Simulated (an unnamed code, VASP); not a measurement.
## InB2As3 in VASP and in the unnamed code

File INCAR:

```
SYSTEM = InB2As3
ALGO     = Normal         ! electronic algorithm
EDIFF    = 1E-6           ! SCF threshold, eV
EDIFFG   = -0.04          ! ionic threshold
ENCUT    = 600            ! plane-wave cutoff, eV
GGA      = PE             ! functional
IBRION   = 2              ! ionic algorithm
ISIF     = 3              ! what is computed and relaxed
ISMEAR   = 0              ! smearing method
LASPH    = .True.         ! aspherical terms in the spheres
LCHARG   = .False.        ! write CHGCAR
LREAL    = .False.        ! projectors in reciprocal space
LWAVE    = .False.        ! write WAVECAR
NELM     = 100            ! most SCF steps
NSW      = 90             ! ionic steps
PREC     = Accurate       ! precision mode
SIGMA    = 0.1            ! smearing width, eV
```

Contents of KPOINTS:

```
k-points
0
Gamma
  6 6 4
  0 0 0
```

The input POSCAR:

```
InB2As3
1.0
    4.4004746600      0.0000000000      0.0000000000
   -2.2002373300      3.8109228400      0.0000000000
    0.0000000000      0.0000000000      7.3628754900
In B As
1 2 3
Direct
    0.0000000000      0.0000000000      0.0000000000
    0.0000000000      0.0000000000      0.6377493500
    0.0000000000      0.0000000000      0.3622506500
    0.5000000000      0.0000000000      0.5000000000
    0.0000000000      0.5000000000      0.5000000000
    0.5000000000      0.5000000000      0.5000000000
```

Input for the unnamed code:

```yaml
crystal:
  lattice:
    - [4.40047466, 0.0, 0.0]
    - [-2.20023733, 3.81092284, 0.0]
    - [0.0, 0.0, 7.36287549]
  atoms:
    - { symbol: In, position: [0.0, 0.0, 0.0] }
    - { symbol: B, position: [0.0, 0.0, 0.63774935] }
    - { symbol: B, position: [0.0, 0.0, 0.36225065] }
    - { symbol: As, position: [0.5, 0.0, 0.5] }
    - { symbol: As, position: [0.0, 0.5, 0.5] }
    - { symbol: As, position: [0.5, 0.5, 0.5] }
basis:
  ecutwfc: 420
kpoints:
  mp_grid: { grid: [6, 6, 4] }
hamiltonian:
  xc: pbe
scf:
  occupations: { method: gaussian, width: 0.1 }
  lower_state_search: "off"
output:
  forces: true
  stress: true
  eigenvalues: true
relax:
  adjacent_minimum: "off"
  f_tol: 0.04
  max_steps: 70
  cell: { stress_tol: 0.4 }
```

Alike in both runs: task relaxation of cell and atoms; functional PBE; k mesh 6 × 6 × 4; occupations gaussian, width 0.1 eV; no spin polarisation.

|  | VASP | unnamed code |
| --- | --- | --- |
| version | VASP 6.6.1 | unnamed code |
| potentials or method | VASP PAW PBE potentials, release 64 (In_d, B, As), cutoff 600 eV | scalar-relativistic, plane waves, PAW |
| valence electrons in the cell | 34 | 64 |

|  | VASP | unnamed code | unnamed code less VASP |
| --- | --- | --- | --- |
| gap on the k mesh at the Fermi level, each at its own relaxed structure (eV) | none | none | - |
| relaxed volume (Å³/atom) | 24.32 | 24.22 | -0.103 |
| relaxed cell length with the largest relative difference (Å) | 5.388 | 5.375 | -0.0132 |

A gap of «none» marks a metal or a gap that the smearing closes. VASP's potentials hold 34 valence electrons a cell and the unnamed code's 64, so a difference there can come from the potentials and not from the codes.

Noted on VASP's run: the volume moved by over 15 %.

How long it took:

- unnamed code: 93 s of wall time on 1 thread of an Intel Xeon Platinum 8259CL (Skylake/Cascade Lake), started by `dft run input.yaml --threads 1 --pin off --max-ram 2560MiB --backend cpu --events-out ev --progress --plain --runs-dir out`.

Each run was timed once on a shared host, so it is rough. The unnamed code's time covers its whole relaxation, of 12 steps. The unnamed code was a development build.
